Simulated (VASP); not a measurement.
Write the native input for VASP 6.6.1 that does the following.

- Task: single point
- Functional: PBEsol
- Dispersion: D3(BJ)
- Potentials or basis: VASP PAW PBE potentials, release 64 (Na_pv, Cl)
- Cutoff: 500 eV
- k mesh: 6 × 6 × 6
- Occupations: gaussian, width 0.1 eV
- Spin: no spin polarisation
- Dipole correction: no
- Further INCAR settings: ALGO = Normal; EDIFF = 1e-06; NBANDS = 14

The structure of NaCl lies in POSCAR:

```
NaCl
1.0
    0.0000000000      2.8100000000      2.8100000000
    2.8100000000      0.0000000000      2.8100000000
    2.8100000000      2.8100000000      0.0000000000
Na Cl
1 1
Direct
    0.0000000000      0.0000000000      0.0000000000
    0.5000000000      0.5000000000      0.5000000000
```

One way to write it, as run:

INCAR

```
  ALGO = Normal
  EDIFF = 1E-6
  ENCUT = 500
  GGA = PS
  GGA_COMPAT = F
  ISIF = 2
  ISMEAR = 0
  IVDW = 12
  LASPH = T
  LCHARG = F
  LREAL = F
  LWAVE = F
  NBANDS = 14
  NELM = 120
  PREC = Accurate
  SIGMA = 0.1
```

KPOINTS

```
k-points
0
Gamma
  6 6 6
```

Potentials or basis: VASP PAW PBE potentials, release 64 (Na_pv, Cl).

Command:

```sh
$ cat potpaw_PBE.64/Na_pv/POTCAR potpaw_PBE.64/Cl/POTCAR > POTCAR
$ mpirun -np 1 vasp_std > vasp.out
```

It gave:

```yaml
Pressure: -1.7 GPa
Band_gap_on_the_k_mesh: 4.97 eV
Dispersion_energy_per_atom: -0.194 eV
```

Caveat: the PAW data sets were made with another functional, which shifts forces and pressure a little.

Run time: 9 s on 1 thread of Intel Xeon 8481C (shared host), peak memory 0.17 GiB.
